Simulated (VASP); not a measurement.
# LiMgBN2 (I-4m2) in VASP: a series of runs, part 2 of 2

VASP 6.6.1.

## Step 3: Single point, PBE

INCAR reads:

```
SYSTEM = LiMgBN2
  PREC = Accurate
  ENCUT = 750
  EDIFF = 1E-6
  ISMEAR = 0
  SIGMA = 0.01
  LREAL = .False.
  LASPH = .True.
  NELM = 120
  ALGO = Normal
  ISIF = 2
  LWAVE = .False.
  LCHARG = .False.
  GGA = PE
  NBANDS = 17
  GGA_COMPAT = .False.
```

KPOINTS reads:

```
Automatic mesh
0
Gamma
  8 8 8
  0 0 0
```

POSCAR reads:

```
LiMgBN2
1.0
   -1.9096560000      1.9096560000      4.4435220000
    1.9096560000     -1.9096560000      4.4435220000
    1.9096560000      1.9096560000     -4.4435220000
Li Mg B N
1 1 1 2
Direct
    0.2500000000      0.7500000000      0.5000000000
    0.7500000000      0.2500000000      0.5000000000
    0.5000000000      0.5000000000      0.0000000000
    0.6512630000      0.6512630000      0.0000000000
    0.3487370000      0.3487370000      0.0000000000
```

Potentials or basis: VASP PAW PBE potentials, release 64 (Li_sv, Mg, B, N).

Started as:

```console
$ cat potpaw_PBE.64/Li_sv/POTCAR potpaw_PBE.64/Mg/POTCAR potpaw_PBE.64/B/POTCAR potpaw_PBE.64/N/POTCAR > POTCAR
$ mpirun -np 1 vasp_std > vasp.out
```

OUTCAR:

```text
SYSTEM = LiMgBN2
   PREC = Accurate
   ENCUT = 750
   EDIFF = 1E-6
   ISMEAR = 0
   LREAL = .False.
   LASPH = .True.
   NELM = 120
   ISIF = 2
   GGA = PE

 ion  position               nearest neighbor table
   1  0.250  0.750  0.500-   5 2.10   4 2.10   5 2.10   4 2.10   2 2.70   2 2.70   2 2.70   2 2.70

   2  0.750  0.250  0.500-   5 2.10   4 2.10   5 2.10   4 2.10   1 2.70   1 2.70   1 2.70   1 2.70

   3  0.500  0.500  0.000-   4 1.34   5 1.34
   4  0.651  0.651  0.000-   3 1.34   2 2.10   1 2.10   1 2.10   2 2.10
   5  0.349  0.349  0.000-   3 1.34   1 2.10   2 2.10   2 2.10   1 2.10

  LATTYP: Found a body centered tetragonal cell.
 ALAT       =     3.8193120000
 C/A-ratio  =     2.3268703892

  Lattice vectors:

 A1 = (  -1.9096560000,   1.9096560000,   4.4435220000)
 A2 = (   1.9096560000,  -1.9096560000,   4.4435220000)
 A3 = (   1.9096560000,   1.9096560000,  -4.4435220000)

Analysis of symmetry for initial positions (statically):
=====================================================================
 Subroutine PRICEL returns:
 Original cell was already a primitive cell.
[... 181 lines left out ...]
 fundamental gap:      2.5999060079
 Fermi energy:         0.9516083278

 k-point     1 :       0.0000    0.0000    0.0000
  band No.  band energies     occupation
      1     -42.6499      2.00000
      2     -13.4398      2.00000
      3     -12.4147      2.00000
      4      -3.8477      2.00000
      5      -1.5855      2.00000
      6      -1.2056      2.00000
[... 457 lines left out ...]
      4      -3.4293      2.00000
      5      -3.0576      2.00000
      6      -2.1065      2.00000
[... 9 lines left out ...]
     16      11.5437      0.00000
     17      13.2793      0.00000

 [... further k-points ...]

------------------------ aborting loop because EDIFF is reached ----------------------------------------

  FORCE on cell =-STRESS in cart. coord.  units (eV):
  Direction    XX          YY          ZZ          XY          YZ          ZX
  --------------------------------------------------------------------------------------
  -------------------------------------------------------------------------------------
  Total       -0.3026188     -0.3026188     -0.0374847      0.0000000      0.0000000      0.0000000
  in kB       -7.4801256     -7.4801256     -0.9265451      0.0000000      0.0000000      0.0000000
  external PRESSURE =      -5.2955987 kB  Pullay stress =       0.0000000 kB

 VOLUME and BASIS-vectors are now :
 -----------------------------------------------------------------------------
  energy-cutoff  :      750.00
  volume of cell :       64.82
      direct lattice vectors                 reciprocal lattice vectors
    -1.909656000  1.909656000  4.443522000     0.000000000  0.261827261  0.112523354
     1.909656000 -1.909656000  4.443522000     0.261827261  0.000000000  0.112523354
     1.909656000  1.909656000 -4.443522000     0.261827261  0.261827261  0.000000000

 POSITION                                       TOTAL-FORCE (eV/Angst)
 -----------------------------------------------------------------------------------
      1.90966      0.00000      2.22176        -0.000000      0.000000     -0.000000
      0.00000      1.90966      2.22176        -0.000000      0.000000     -0.000000
      0.00000      0.00000      4.44352        -0.000000      0.000000     -0.000000
      0.00000      0.00000      5.78780         0.000000     -0.000000      0.065824
      0.00000      0.00000      3.09924         0.000000     -0.000000     -0.065824
 -----------------------------------------------------------------------------------
    total drift:                                0.000000     -0.000000      0.000000

  FREE ENERGIE OF THE ION-ELECTRON SYSTEM (eV)
  ---------------------------------------------------
  free  energy   TOTEN  =       -31.5633890114 eV

  energy  without entropy=      -31.5633890114  energy(sigma->0) =      -31.56338901
```

OSZICAR:

```text
N       E                     dE             d eps       ncg     rms          rms(c)
DAV:   1     0.108292640625E+03    0.10829E+03   -0.98910E+03  2006   0.129E+03
DAV:   2    -0.252851650788E+02   -0.13358E+03   -0.12401E+03  2567   0.281E+02
DAV:   3    -0.376309663377E+02   -0.12346E+02   -0.12282E+02  3482   0.844E+01
DAV:   4    -0.378817984696E+02   -0.25083E+00   -0.25013E+00  2736   0.978E+00
DAV:   5    -0.378917546105E+02   -0.99561E-02   -0.99538E-02  3129   0.161E+00    0.130E+01
DAV:   6    -0.318501999096E+02    0.60416E+01   -0.15177E+01  2677   0.275E+01    0.469E+00
DAV:   7    -0.316581063406E+02    0.19209E+00   -0.90446E-01  2657   0.625E+00    0.325E+00
DAV:   8    -0.315634397200E+02    0.94667E-01   -0.35837E-01  2462   0.428E+00    0.604E-01
DAV:   9    -0.315580540652E+02    0.53857E-02   -0.47515E-02  2989   0.163E+00    0.364E-01
DAV:  10    -0.315616798176E+02   -0.36258E-02   -0.73396E-03  2213   0.765E-01    0.170E-01
DAV:  11    -0.315630637204E+02   -0.13839E-02   -0.10408E-03  2303   0.201E-01    0.103E-01
DAV:  12    -0.315633509341E+02   -0.28721E-03   -0.60002E-04  2209   0.153E-01    0.215E-02
DAV:  13    -0.315633882256E+02   -0.37292E-04   -0.66044E-05  2512   0.553E-02    0.852E-03
DAV:  14    -0.315633890114E+02   -0.78579E-06   -0.64830E-06  2627   0.178E-02
   1 F= -.31563389E+02 E0= -.31563389E+02  d E =-.308538E-11
```

It took 3.8 min on 1 thread of Intel Xeon 8481C, shared host; peak memory 0.41 GiB.

What came out:

```
Free energy            : -31.5634 eV
Pressure               : -0.5 GPa
Largest force          : 0.066 eV/Å
Band gap on the k mesh : 2.60 eV (least direct gap 3.54 eV)
```

Forces in eV/Å, atoms in the order of the input:
```
Li   0.000  0.000  0.000
Mg   0.000  0.000  0.000
B    0.000  0.000  0.000
N    0.000  0.000  0.066
N    0.000  0.000 -0.066
```
